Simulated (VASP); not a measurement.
A run of VASP 6.6.1:

Contents of INCAR:

```
SYSTEM = ZnCd3SO
  PREC = Accurate
  ENCUT = 520
  EDIFF = 1E-6
  ISMEAR = 0
  SIGMA = 0.1
  LREAL = .FALSE.
  LASPH = .TRUE.
  NELM = 60
  ALGO = Normal
  ISIF = 2
  LWAVE = .FALSE.
  LCHARG = .FALSE.
  GGA = PE
  NBANDS = 39
```

The input KPOINTS:

```
Automatic mesh
0
G
  8 8 8
  0 0 0
```

POSCAR

```
ZnCd3SO
1.0
    5.3669418143      0.0000000000      0.0000000000
    0.0000000000      5.3669418143      0.0000000000
    0.0000000000      0.0000000000      4.7995382735
Zn Cd S O
1 3 1 1
Direct
    0.0000000000      0.0000000000      0.5000000000
    0.0000000000      0.5000000000      0.5000000000
    0.5000000000      0.0000000000      0.5000000000
    0.0000000000      0.0000000000      0.0000000000
    0.5000000000      0.5000000000      0.5000000000
    0.5000000000      0.5000000000      0.0000000000
```

Potentials or basis: VASP PAW PBE potentials, release 64 (Zn, Cd, S, O).

Run with:

```console
$ cat potpaw_PBE.64/Zn/POTCAR potpaw_PBE.64/Cd/POTCAR potpaw_PBE.64/S/POTCAR potpaw_PBE.64/O/POTCAR > POTCAR
$ mpirun -np 1 vasp_std > vasp.out
```

Hardware: 1 thread of Intel(R) Xeon(R) 6975P-C (Granite Rapids) (shared host).

Q: How long does it take, and how much memory?

A: Wall time 2.8 min on 1 thread of Intel(R) Xeon(R) 6975P-C (Granite Rapids) (shared host), peak memory 0.49 GiB. Counts: scf iterations 16, k points 75.
